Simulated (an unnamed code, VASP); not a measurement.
**NbSi: VASP beside the unnamed code**

```
CELL_PARAMETERS angstrom
0.00000 2.59939 2.57365
2.59939 0.00000 2.57365
2.59939 2.59939 0.00000
ATOMIC_POSITIONS crystal
Nb 0.00000 0.00000 0.00000
Si 0.50000 0.50000 0.50000
```

Change from the starting cell: x and y stretched by +1 %, z held.

Alike in both runs: task single point; functional PBE; k mesh 14 × 14 × 14; occupations fermi-dirac, width 0.05 eV; no spin polarisation.

|  | VASP | unnamed code |
| --- | --- | --- |
| version | VASP 6.6.1 | unnamed code |
| potentials or method | VASP PAW PBE potentials, release 64 (Nb_sv, Si), cutoff 520 eV | all-electron LAPW, scalar-relativistic |

VASP gave:

| Quantity | Value |
| --- | --- |
| pressure (GPa) | -3.0 |
| traceless stress, the component that is largest in VASP (GPa) | 1.87 |

**Question.** Which values does the unnamed code return?

**Answer.** Pressure (GPa): -2.8; traceless stress, the component that is largest in VASP (GPa): 1.88.

The unnamed code ran all-electron here, and VASP with PAW potentials.
